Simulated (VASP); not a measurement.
A run of VASP 6.6.1 is set up as follows.

File INCAR:

```
ALGO = Normal
EDIFF = 1E-6
ENCUT = 700
GGA = PS
GGA_COMPAT = F
ISIF = 2
ISMEAR = 0
LASPH = T
LCHARG = T
LELF = T
LREAL = F
LVHAR = T
LWAVE = F
NBANDS = 22
NELM = 120
PREC = Accurate
SIGMA = 0.05
```

The input KPOINTS:

```
k-points
0
Gamma
  12 12 6
```

The input POSCAR:

```
NiO2
1.0
    2.7134934025      0.0000000000      0.0000000000
   -1.3567467013      2.3499542196      0.0000000000
    0.0000000000      0.0000000000      5.2343287735
Ni O
1 2
Direct
    0.0000000000      0.0000000000      0.5000000000
    0.6666666667      0.3333333333      0.6750910825
    0.3333333333      0.6666666667      0.3249089175
```

Potentials or basis: VASP PAW PBE potentials, release 64 (Ni_sv_GW, O).

Run with:

```console
$ cat potpaw_PBE.64/Ni_sv_GW/POTCAR potpaw_PBE.64/O/POTCAR > POTCAR
$ mpirun -np 1 vasp_std > vasp.out
```

(1) Predict the largest force.

(2) Predict the pressure.

(3) What does it give for the band gap on the k mesh?

## Answers

(1) 1.138 eV/Å.

(2) 14.6 GPa.

(3) 1.26 eV (least direct gap 1.52 eV).

Caveat: the stress differs along the axes, from 9 to 17 GPa; the PAW data sets were made with another functional, which shifts forces and pressure a little; the run has no spin polarisation.

Timing: the PBEsol single point behind this (3 atoms in its input) needed 54 s (wall time) on one MPI rank of Intel Xeon 6975P-C (Granite Rapids). The host was shared, so the time is rough.
